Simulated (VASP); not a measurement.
A run of VASP 6.6.1:

File POSCAR:

```
KCl
1.0
    0.0000000000      3.1448483172      3.1448483172
    3.1448483172      0.0000000000      3.1448483172
    3.1448483172      3.1448483172      0.0000000000
K Cl
1 1
Direct
    0.0000000000      0.0000000000      0.0000000000
    0.5000000000      0.5000000000      0.5000000000
```

INCAR.step1

```
SYSTEM = KCl
ALGO = Normal
EDIFF = 1E-5
ENCUT = 550
GGA = PE
GGA_COMPAT = .False.
ISMEAR = 0
LASPH = .True.
LCHARG = .False.
LREAL = .False.
LWAVE = .True.
NBANDS = 15
NELM = 120
PREC = Accurate
SIGMA = 0.01
```

Contents of INCAR.step2:

```
SYSTEM = KCl
ALGO = Normal
EDIFF = 1E-6
ENCUT = 550
GGA_COMPAT = .False.
ISIF = 2
ISMEAR = 0
ISTART = 1
LASPH = .True.
LCHARG = .False.
LMIXTAU = .True.
LREAL = .False.
LWAVE = .False.
METAGGA = R2SCAN
NBANDS = 15
NELM = 120
PREC = Accurate
SIGMA = 0.01
```

File KPOINTS:

```
k-points
0
Gamma
  4 4 4
  0 0 0
```

Potentials or basis: VASP PAW PBE potentials, release 64 (K_sv, Cl).

Run with:

```bash
$ cat potpaw_PBE.64/K_sv/POTCAR potpaw_PBE.64/Cl/POTCAR > POTCAR
$ cp INCAR.step1 INCAR
$ mpirun -np 1 vasp_std > vasp.out
$ cp INCAR.step2 INCAR
$ mpirun -np 1 vasp_std > vasp.out
```

Hardware: 1 thread of AMD EPYC 7R43 64-Core Processor (Zen 3), on a shared host.

Question: Estimate the wall time of this run.

Answer: Run time: 91 s on 1 thread of AMD EPYC 7R43 64-Core Processor (Zen 3) (shared host), peak memory 0.18 GiB. Counts: k points 8.
